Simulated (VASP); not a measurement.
A run of VASP 6.6.1 is set up as follows.

The input POSCAR:

```
H
1.0
   10.0000000000      0.0000000000      0.0000000000
    0.0000000000     10.0000000000      0.0000000000
    0.0000000000      0.0000000000     10.0000000000
H
2
Direct
    0.5000000000      0.5000000000      0.4530000000
    0.5000000000      0.5000000000      0.5470000000
```

INCAR.step1

```
SYSTEM = H
ALGO = Normal
EDIFF = 1E-5
ENCUT = 440
GGA = PE
GGA_COMPAT = .False.
ISMEAR = 0
LASPH = .True.
LCHARG = .False.
LREAL = .False.
LWAVE = .True.
NBANDS = 8
NELM = 120
NELMDL = -8
PREC = Accurate
SIGMA = 0.02
```

File INCAR.step2:

```
SYSTEM = H
ALGO = Normal
EDIFF = 1E-6
ENCUT = 440
GGA_COMPAT = .False.
ISIF = 2
ISMEAR = 0
ISTART = 1
LASPH = .True.
LCHARG = .False.
LMIXTAU = .True.
LREAL = .False.
LWAVE = .False.
METAGGA = R2SCAN
NBANDS = 8
NELM = 120
PREC = Accurate
SIGMA = 0.02
```

File KPOINTS:

```
k-points
0
Gamma
  1 1 1
  0 0 0
```

Potentials or basis: VASP PAW PBE potentials, release 64 (H).

The run is started by

```sh
$ cat potpaw_PBE.64/H/POTCAR > POTCAR
$ cp INCAR.step1 INCAR
$ mpirun -np 1 vasp_gam > vasp.out
$ cp INCAR.step2 INCAR
$ mpirun -np 1 vasp_gam > vasp.out
```

Task: Estimate the gap between the frontier levels.

Result: 9.98 eV.

Task: What does it give for the largest force?

Result: 4.018 eV/Å.

Forces in eV/Å, atoms in the order of the input:
```
H    0.000  0.000  4.018
H    0.000  0.000 -4.018
```

Caveat: the PAW data sets were made with another functional, which shifts forces and pressure a little.

The r2SCAN single point behind this (2 atoms in its input) took 2.6 min on one MPI rank of Intel Xeon (Emerald Rapids). The host was shared with other jobs.
